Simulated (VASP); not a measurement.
Input of a VASP 6.6.1 run:

INCAR

```
  ALGO = Normal
  EDIFF = 1E-7
  EDIFFG = -0.05
  ENCUT = 600
  GGA = CA
  IBRION = 2
  ISIF = 3
  ISMEAR = 0
  ISPIN = 2
  LASPH = T
  LCHARG = F
  LMAXMIX = 4
  LORBIT = 11
  LREAL = F
  LWAVE = F
  MAGMOM = -0.03 -0.03 0.12 0.12 0.12 0.12
  NELM = 150
  NSW = 100
  PREC = Accurate
  SIGMA = 0.1
```

Contents of KPOINTS:

```
k-points
0
Gamma
  6 6 6
```

File POSCAR:

```
TiCo2
1.0
    0.0000000000      3.3520000000      3.3520000000
    3.3520000000      0.0000000000      3.3520000000
    3.3520000000      3.3520000000      0.0000000000
Ti Co
2 4
Direct
    0.5000000000      0.5000000000      0.5000000000
    0.7500000000      0.7500000000      0.7500000000
    0.1250000000      0.1250000000      0.1250000000
    0.6250000000      0.1250000000      0.1250000000
    0.1250000000      0.1250000000      0.6250000000
    0.1250000000      0.6250000000      0.1250000000
```

Potentials or basis: VASP PAW LDA potentials, release 64 (Ti_sv, Co).

Launch:

```bash
$ cat potpaw_LDA.64/Ti_sv/POTCAR potpaw_LDA.64/Co/POTCAR > POTCAR
$ mpirun -np 1 vasp_std > vasp.out
```

Task: Estimate the space group after relaxing (to 0.1 Å).

Result: Fd-3m (No. 227).

Task: Estimate the band gap on the k mesh.

Result: Zero (filled and empty bands overlap).

Task: Predict the relaxed volume.

Result: 11.36 Å³/atom.

Task: Predict the net moment.

Result: 0.00 μB per cell.

Final structure:
```cif
data_structure
_symmetry_space_group_name_H-M 'P 1'
_symmetry_Int_Tables_number 1
_cell_length_a 4.5845
_cell_length_b 4.5845
_cell_length_c 4.5845
_cell_angle_alpha 60.000
_cell_angle_beta 60.000
_cell_angle_gamma 60.000
_cell_volume 68.13
loop_
_atom_site_label
_atom_site_type_symbol
_atom_site_fract_x
_atom_site_fract_y
_atom_site_fract_z
_atom_site_occupancy
Ti1 Ti 0.50000 0.50000 0.50000 1
Ti2 Ti 0.75000 0.75000 0.75000 1
Co1 Co 0.12500 0.12500 0.12500 1
Co2 Co 0.62500 0.12500 0.12500 1
Co3 Co 0.12500 0.12500 0.62500 1
Co4 Co 0.12500 0.62500 0.12500 1
```

LDA usually gives volumes a few per cent too small. Zero-point motion and thermal expansion aren't in these numbers.

Time and hardware: the LDA cell relaxation behind this (6 atoms in its input) took 12 min of wall time on one MPI rank of Intel Xeon Platinum 8488C (Sapphire Rapids). The host was shared, so the time is rough.
